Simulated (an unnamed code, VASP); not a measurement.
## Ti3H in VASP and in the unnamed code

The input INCAR:

```
SYSTEM = Ti3H
ALGO     = Normal         ! electronic algorithm
DIPOL    = 0.5 0.5 0.325
EDIFF    = 1E-7           ! SCF threshold, eV
ENCUT    = 520            ! plane-wave cutoff, eV
GGA      = PE             ! functional
IDIPOL   = 3            
ISIF     = 2              ! what is computed and relaxed
ISMEAR   = 0              ! smearing method
LASPH    = .True.         ! aspherical terms in the spheres
LCHARG   = .False.        ! write CHGCAR
LDIPOL   = .True.       
LREAL    = .False.        ! projectors in reciprocal space
LWAVE    = .False.        ! write WAVECAR
NBANDS   = 47             ! bands
NELM     = 60             ! most SCF steps
PREC     = Accurate       ! precision mode
SIGMA    = 0.1            ! smearing width, eV
```

File KPOINTS:

```
k-points
0
Gamma
  6 6 1
  0 0 0
```

File POSCAR:

```
Ti3H
1.0
    4.6037402164      0.0000000000      0.0000000000
   -2.3018701082      3.9869559799      0.0000000000
    0.0000000000      0.0000000000     22.4968206792
Ti H
6 2
Direct
    0.6666666667      0.3333333333      0.1778029019
    0.3333333333      0.6666666667      0.2195747837
    0.0000000000      0.0000000000      0.2613466656
    0.6666666667      0.3333333333      0.2980472718
    0.3333333333      0.6666666667      0.3304570052
    0.0000000000      0.0000000000      0.3776898434
    0.4001898503      1.0000000000      0.4688138306
    0.5998101497      1.0000000000      0.4688138306
```

Input for the unnamed code:

```yaml
crystal:
  lattice:
    - [4.6037402164, 0.0, 0.0]
    - [-2.3018701082, 3.9869559799, 0.0]
    - [0.0, 0.0, 22.4968206792]
  atoms:
    - { symbol: Ti, position: [0.6666666667, 0.3333333333, 0.1778029019] }
    - { symbol: Ti, position: [0.3333333333, 0.6666666667, 0.2195747837] }
    - { symbol: Ti, position: [0.0, 0.0, 0.2613466656] }
    - { symbol: Ti, position: [0.6666666667, 0.3333333333, 0.2980472718] }
    - { symbol: Ti, position: [0.3333333333, 0.6666666667, 0.3304570052] }
    - { symbol: Ti, position: [0.0, 0.0, 0.3776898434] }
    - { symbol: H, position: [0.4001898503, 1.0, 0.4688138306] }
    - { symbol: H, position: [0.5998101497, 1.0, 0.4688138306] }
basis:
  ecutwfc: 420
kpoints:
  mp_grid: { grid: [6, 6, 1] }
hamiltonian:
  xc: pbe
  pseudopotentials: { kind: paw, paw: { folder: soft_1 } }
scf:
  occupations: { method: gaussian, width: 0.1 }
output:
  forces: true
  eigenvalues: true
efield:
  axis: 3
  dipole_correction: true
  ramp_width: 0.04
```

Alike in both runs: task single point; functional PBE; k mesh 6 × 6 × 1; occupations gaussian, width 0.1 eV; no spin polarisation.

```csv
,VASP,unnamed code
version,VASP 6.6.1,unnamed code
potentials or method,"VASP PAW PBE potentials, release 64 (Ti_sv, H)","scalar-relativistic, plane waves, PAW"
plane-wave cutoff (eV),520,420
valence electrons in the cell,74,74
```

```tsv
	VASP	unnamed code	unnamed code less VASP
gap on the k mesh at the Fermi level (eV)	none	none	-
rms of the force components (eV/Å)	0.890	0.890	-0.0003
```

Atom by atom the forces differ by 0.005 eV/Å (rms over components). A gap of «none» marks a metal or a gap that the smearing closes.

Time and hardware:

|  | VASP | unnamed code |
| --- | --- | --- |
| wall time | not given | 40 s |
| run on | 1 core | 1 thread |
| processor | Intel Xeon 8259CL | Arm Neoverse V1 |
| launch command | `mpirun -np 1 vasp_std > vasp.out` | `dft run input.yaml --threads 1 --pin off --max-ram 3072MiB --backend cpu --events-out ev --progress --plain --runs-dir out` |

Each run was timed once on a host shared with other jobs, which can slow it. A run may also have computed things that aren't shown. The unnamed code was a development build. These times show the scale of the cost.
